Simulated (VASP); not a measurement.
Set up this calculation in VASP 6.6.1, as the native input.

| Item | Value |
| --- | --- |
| Task | single point |
| Functional | HSE06 |
| Potentials or basis | VASP PAW PBE potentials, release 64 (Li_sv, P, S) |
| Cutoff | 520 eV |
| k mesh | 2 × 2 × 4 |
| Occupations | fermi-dirac, width 0.02 eV |
| Spin | no spin polarisation |
| Dipole correction | no |
| Grid for exact exchange (PRECFOCK) | Fast |
| Further INCAR settings | ALGO = Normal; EDIFF = 1e-06; NBANDS = 37 |
| Share of exact exchange | 0.25 |
| Screening parameter | 0.2079 1/Å |

LiPS3:

```
Li P S
1.0
     5.61263   -3.53482   -0.01641
     5.61263    3.53482   -0.01641
    -3.84891    0.00000    5.36540
Li P S
2 2 6
Cartesian
  5.6126 -1.8238 -0.0164
  5.6126 1.8238 -0.0164
  -0.5152 0.0000 3.0898
  7.8916 0.0000 2.2428
  3.6882 1.9768 2.6663
  3.6882 -1.9768 2.6663
  0.9409 0.0000 1.7224
  6.4355 0.0000 3.6102
  -0.0046 0.0000 5.0014
  7.3810 0.0000 0.3312
```

These files were run (other wordings do the same):

POSCAR

```
LiPS3
1.0
    5.6126320000     -3.5348181400     -0.0164087100
    5.6126320000      3.5348181400     -0.0164087100
   -3.8489075200      0.0000000000      5.3653987500
Li P S
2 2 6
Direct
    0.7579781000      0.2420219000      0.0000000000
    0.2420219000      0.7579781000      0.0000000000
    0.1518771000      0.1518771000      0.5768089600
    0.8481229000      0.8481229000      0.4231910400
    0.2203747600      0.7796252400      0.5000000000
    0.7796252400      0.2203747600      0.5000000000
    0.1942944400      0.1942944400      0.3222043100
    0.8057055600      0.8057055600      0.6777956900
    0.3198799900      0.3198799900      0.9341204100
    0.6801200100      0.6801200100      0.0658795900
```

INCAR.step1

```
ALGO = Normal
EDIFF = 1E-5
ENCUT = 520
GGA = PE
ISIF = 2
ISMEAR = -1
LASPH = T
LCHARG = F
LREAL = F
LWAVE = T
NBANDS = 37
NELM = 60
PREC = Accurate
SIGMA = 0.02
```

INCAR.step2

```
ALGO = Normal
EDIFF = 1E-6
ENCUT = 520
GGA = PE
HFSCREEN = 0.2079
ISIF = 2
ISMEAR = -1
ISTART = 1
LASPH = T
LCHARG = F
LHFCALC = T
LREAL = F
LWAVE = F
NBANDS = 37
NELM = 60
PREC = Accurate
PRECFOCK = Fast
SIGMA = 0.02
```

KPOINTS

```
k-points
0
Gamma
  2 2 4
```

Potentials or basis: VASP PAW PBE potentials, release 64 (Li_sv, P, S).

Command:

```sh
$ cat potpaw_PBE.64/Li_sv/POTCAR potpaw_PBE.64/P/POTCAR potpaw_PBE.64/S/POTCAR > POTCAR
$ cp INCAR.step1 INCAR
$ mpirun -np 1 vasp_std > vasp.out
$ cp INCAR.step2 INCAR
$ mpirun -np 1 vasp_std > vasp.out
```

It gave:

```yaml
Largest_force: 0.524 eV/Å
Band_gap_on_the_k_mesh: 2.87 eV (least direct gap 3.24 eV)
```

Caveat: the k points lie up to 0.53 Å⁻¹ apart; the PAW data sets were made with another functional, which shifts forces and pressure a little.

Run time: 12 min on 1 thread of AMD EPYC 9R45 96-Core Processor (Zen 5), on a shared host, peak memory 0.48 GiB.
